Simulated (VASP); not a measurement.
A run of VASP 6.6.1:

File INCAR:

```
SYSTEM = B16WN18
PREC = Accurate
ENCUT = 520
EDIFF = 1E-6
ISMEAR = -1
SIGMA = 0.01
LREAL = Auto
LASPH = .True.
NELM = 200
ALGO = Normal
ISIF = 2
LWAVE = .False.
LCHARG = .True.
ISPIN = 2
MAGMOM = 0 0 0.01 0 0 0 0.01 0 0 0 0 0 0 0 0 0 0.31 0.01 0 -0.01 0 0 0 -0.02 0 0.01 0 0.02 0 0.02 0 -0.01 0 0 0
LORBIT = 11
NUPDOWN = 1.0
LMAXMIX = 4
GGA = PE
LELF = .True.
LVHAR = .True.
NELECT = 153.0
NBANDS = 103
GGA_COMPAT = .False.
```

Contents of KPOINTS:

```
regular mesh
0
Gamma
  1 1 1
  0 0 0
```

POSCAR

```
B16WN18
1.0
    7.4650312844      0.0000000000      0.0000000000
   -3.7325156422      6.4649067324      0.0000000000
    0.0000000000      0.0000000000      6.4954828762
B W N
16 1 18
Direct
    0.1388752450      0.2382766715      0.2405789809
    0.1383178430      0.5711337602      0.2564875982
    0.1702296734      0.4360128327      0.7562518637
    0.1388345447      0.9046411534      0.2298499606
    0.1841642752      0.7635619268      0.7452283769
    0.4683333361      0.2313410454      0.3083539544
    0.5292153289      0.0764488475      0.6810846765
    0.4735368166      0.5701978604      0.2650230680
    0.4739132972      0.9047303708      0.2449257144
    0.5196327001      0.7478304632      0.7671558487
    0.8048403632      0.2368253801      0.2489912012
    0.8556731061      0.0858235950      0.7638531705
    0.8040085784      0.5700007764      0.2588283256
    0.8431130604      0.4230731518      0.7464620644
    0.8059800201      0.9039536743      0.2488640663
    0.8568987145      0.7500425654      0.7984077234
    0.3525914640      0.2423801438      0.8068063463
    0.0754355928      0.2172188135      0.7855939228
    0.2527656582      0.1305635000      0.2129951725
    0.0651207609      0.5421260949      0.7166237772
    0.2492025679      0.4600144059      0.2632760597
    0.0863814796      0.8755442524      0.7979731675
    0.2499596956      0.7941746038      0.2451573486
    0.4264515496      0.1833259377      0.5641285481
    0.5846156903      0.1254091164      0.2467667418
    0.3879650788      0.5269565198      0.7922432854
    0.5835188958      0.4609099727      0.2777774554
    0.4114517341      0.8600806743      0.7247796756
    0.5833022419      0.7927168263      0.2514949993
    0.7453487349      0.1954914045      0.7227213830
    0.9165950937      0.1266068628      0.2447719036
    0.7331037233      0.5214276304      0.8028144782
    0.9161038694      0.4599318904      0.2533616708
    0.7434464122      0.8622999778      0.7800555741
    0.9171249339      0.7938670651      0.2508829695
```

Potentials or basis: VASP PAW PBE potentials, release 64 (B, W_sv, N).

Run with:

```sh
$ cat potpaw_PBE.64/B/POTCAR potpaw_PBE.64/W_sv/POTCAR potpaw_PBE.64/N/POTCAR > POTCAR
$ mpirun -np 1 vasp_gam > vasp.out
```

Hardware: 1 thread of Intel(R) Xeon(R) 6975P-C (Granite Rapids), on a shared host.

Question: How long does it take, and how much memory?

Answer: Run time: 2 min on 1 thread of Intel(R) Xeon(R) 6975P-C (Granite Rapids), with other jobs on the host, peak memory 0.48 GiB. Counts: scf iterations 19, k points 1.
